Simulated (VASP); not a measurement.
A run of VASP 6.6.1:

File INCAR:

```
ALGO = Normal
EDIFF = 1E-6
EDIFFG = -0.01
ENCUT = 600
GGA = RE
IBRION = 2
ISIF = 3
ISMEAR = -1
IVDW = 12
LASPH = True
LCHARG = False
LREAL = False
LWAVE = False
NELM = 80
NSW = 60
PREC = Accurate
SIGMA = 0.05
```

KPOINTS

```
k-points
0
Gamma
  8 8 2
```

The input POSCAR:

```
InSe
1.0
    4.0473293151      0.0000000000      0.0000000000
   -2.0236646576      3.5050900044      0.0000000000
    0.0000000000      0.0000000000     18.0520649100
In Se
4 4
Direct
    0.3333333333      0.6666666667      0.0773904900
    0.3333333333      0.6666666667      0.9226095100
    0.0000000000      0.0000000000      0.4226063200
    0.0000000000      0.0000000000      0.5773936800
    0.3333333333      0.6666666667      0.3529842800
    0.3333333333      0.6666666667      0.6470157200
    0.6666666667      0.3333333333      0.1469999300
    0.6666666667      0.3333333333      0.8530000700
```

Potentials or basis: VASP PAW PBE potentials, release 64 (In_d, Se).

Run with:

```console
$ cat potpaw_PBE.64/In_d/POTCAR potpaw_PBE.64/Se/POTCAR > POTCAR
$ mpirun -np 1 vasp_std > vasp.out
```

Hardware: 1 thread of Intel(R) Xeon(R) Platinum 8488C (Sapphire Rapids), with other jobs on the host.

Task: How long does it take, and how much memory?

Result: Wall time 65 min on 1 thread of Intel(R) Xeon(R) Platinum 8488C (Sapphire Rapids), with other jobs on the host, peak memory 0.56 GiB. Counts: scf iterations 189, k points 20, ion steps 21.
